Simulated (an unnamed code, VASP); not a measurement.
# Two plane-wave programs on SiO2

Contents of POSCAR:

```
SiO2
1.0
    2.8254082387      0.0000000000      0.0000000000
    0.0000000000      2.8254082387      0.0000000000
    0.0000000000      0.0000000000      8.1888873168
Si O
2 4
Direct
    0.5000000000      0.5000000000      0.5000000000
    0.0000000000      0.0000000000      0.0000000000
    0.0000000000      0.5000000000      0.6020425943
    0.5000000000      0.0000000000      0.8979574057
    0.5000000000      0.0000000000      0.3979574057
    0.0000000000      0.5000000000      0.1020425943
```

Contents of INCAR.step1:

```
PREC = Accurate ; ENCUT = 520
EDIFF = 1E-5 ; ISMEAR = 0
SIGMA = 0.01 ; LREAL = False
LASPH = True ; NELM = 80
ALGO = Normal ; ISIF = 2
LWAVE = True ; LCHARG = False
NBANDS = 25 ; GGA = PE
KPAR = 2
```

Contents of INCAR.step2:

```
PREC = Accurate ; ENCUT = 520
EDIFF = 1E-6 ; ISMEAR = 0
SIGMA = 0.01 ; LREAL = False
LASPH = True ; NELM = 80
ALGO = Normal ; ISIF = 2
LWAVE = False ; LCHARG = False
GGA = PE ; LHFCALC = True
AEXX = 0.25 ; PRECFOCK = Fast
NBANDS = 25 ; ISTART = 1
KPAR = 2
```

The input KPOINTS:

```
regular mesh
0
Gamma
  6 6 2
```

Input for the unnamed code:

```yaml
crystal:
  lattice:
    - [2.8254082387, 0.0, 0.0]
    - [0.0, 2.8254082387, 0.0]
    - [0.0, 0.0, 8.1888873168]
  atoms:
    - { symbol: Si, position: [0.5, 0.5, 0.5] }
    - { symbol: Si, position: [0.0, 0.0, 0.0] }
    - { symbol: O, position: [0.0, 0.5, 0.6020425943] }
    - { symbol: O, position: [0.5, 0.0, 0.8979574057] }
    - { symbol: O, position: [0.5, 0.0, 0.3979574057] }
    - { symbol: O, position: [0.0, 0.5, 0.1020425943] }
kpoints:
  mp_grid: { grid: [6, 6, 2] }
  band_path:
    path:
      - [0.0, 0.0, 0.0]
      - [0.0, 0.5, 0.0]
      - [0.5, 0.5, 0.0]
      - [0.0, 0.0, 0.5]
      - [0.0, 0.5, 0.5]
      - [0.5, 0.5, 0.5]
      - [0.265625, 0.265625, 0.0]
    npoints: 1
hamiltonian:
  xc: pbe0
scf:
  occupations: { method: fixed }
  n_extra_bands: 5
output:
  forces: true
  stress: true
  eigenvalues: true
```

Alike in both runs: task single point; functional PBE0; k mesh 6 × 6 × 2; no spin polarisation.

|  | VASP | unnamed code |
| --- | --- | --- |
| version | VASP 6.6.1 | unnamed code |
| potentials or method | VASP PAW PBE potentials, release 64 (Si, O) | plane waves, PAW |
| plane-wave cutoff (eV) | 520 | 420 |
| occupations | gaussian, width 0.01 eV | fixed |
| valence electrons in the cell | 32 | 32 |

```csv
,VASP,unnamed code,unnamed code less VASP
gap on the k mesh at the Fermi level (eV),7.93,7.92,-0.008
pressure (GPa),0.0,-0.1,-0.12
"traceless stress, the component that is largest in VASP (GPa)",0.19,0.62,+0.422
rms of the force components (eV/Å),0.062,0.065,+0.0029
```

Atom by atom the forces differ by 0.003 eV/Å (rms over components). The unnamed code's warnings: stress exchange threshold loose, stress scf threshold loose.

Cost of the runs:

|  | unnamed code | VASP |
| --- | --- | --- |
| wall time | 109 s | not given |
| run on | 2 threads | 2 cores (one MPI rank each) |
| processor | AMD EPYC 7R13 (Zen 3) | Intel Xeon Platinum 8275CL (Skylake/Cascade Lake) |
| GPUs | 1 NVIDIA H100 GPU | none |
| launch command | not recorded | `mpirun -np 2 vasp_std > vasp.out` |

Each time is that of a single run on a host shared with other jobs, which can slow it. A run may also have computed things that aren't shown. The unnamed code was a development build. These times show the scale of the cost.
